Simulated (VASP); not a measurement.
A run of VASP 6.6.1 is set up as follows.

INCAR

```
PREC     = Accurate       # precision mode
ENCUT    = 520            # plane-wave cutoff, eV
EDIFF    = 1E-7           # SCF threshold, eV
ISMEAR   = 0              # smearing method
SIGMA    = 0.1            # smearing width, eV
LREAL    = Auto         
LASPH    = T              # aspherical terms in the spheres
NELM     = 100            # most SCF steps
ALGO     = Normal         # electronic algorithm
ISIF     = 2              # what is computed and relaxed
LWAVE    = F              # write WAVECAR
LCHARG   = F              # write CHGCAR
GGA      = PE             # functional
IBRION   = 2              # ionic algorithm
NSW      = 80             # ionic steps
EDIFFG   = -0.03          # ionic threshold
KPAR     = 4
```

KPOINTS

```
Automatic mesh
0
Gamma
  3 3 3
```

The input POSCAR:

```
MoW14
1.0
    6.3200000000      0.0000000000      0.0000000000
    0.0000000000      6.3200000000      0.0000000000
    0.0000000000      0.0000000000      6.3200000000
Mo W
1 14
Direct
   -0.0005091000      0.0058689000      0.0098094000
    0.4981042000      0.0016413000     -0.0072231000
   -0.0033523000      0.5075586000     -0.0012037000
    0.0047155000     -0.0000038000      0.5034849000
    0.2532528000      0.2600990000      0.2528819000
    0.5009354000      0.5029273000     -0.0027793000
    0.4950402000     -0.0120326000      0.5033714000
    0.7513230000      0.2484115000      0.2544957000
    0.0019552000      0.4986287000      0.5036006000
    0.2529479000      0.7538217000      0.2556963000
    0.2520022000      0.2536081000      0.7497636000
    0.4955074000      0.4992456000      0.5003149000
    0.7454126000      0.7498335000      0.2515455000
    0.7457330000      0.2495571000      0.7511038000
    0.7498516000      0.7560672000      0.7450170000
```

Potentials or basis: VASP PAW PBE potentials, release 64 (Mo_sv, W_sv).

The run is started by

```bash
$ cat potpaw_PBE.64/Mo_sv/POTCAR potpaw_PBE.64/W_sv/POTCAR > POTCAR
$ mpirun -np 4 vasp_std > vasp.out
```

**Question.** What does it give for the energy gained by relaxing?

**Answer.** 14.4 meV/atom.

Final structure:
```
CELL_PARAMETERS angstrom
6.32000 0.00000 0.00000
0.00000 6.32000 0.00000
0.00000 0.00000 6.32000
ATOMIC_POSITIONS crystal
Mo 0.00211 0.99898 0.99869
W 0.49731 0.99948 0.99910
W 0.00172 0.50381 0.99911
W 0.00176 0.99947 0.50345
W 0.24958 0.25144 0.25110
W 0.49670 0.50450 0.99868
W 0.49675 0.99904 0.50420
W 0.74996 0.25125 0.25085
W 0.00224 0.50449 0.50419
W 0.24923 0.75200 0.25123
W 0.24921 0.25148 0.75164
W 0.49724 0.50402 0.50362
W 0.74976 0.75170 0.25112
W 0.74975 0.25152 0.75125
W 0.74961 0.75206 0.75165
```

Time and hardware: the PBE relaxation behind this (15 atoms in its input) took 16 min (wall time) on 4 MPI ranks of Intel Xeon 6975P-C (Granite Rapids). The host was shared with other jobs.
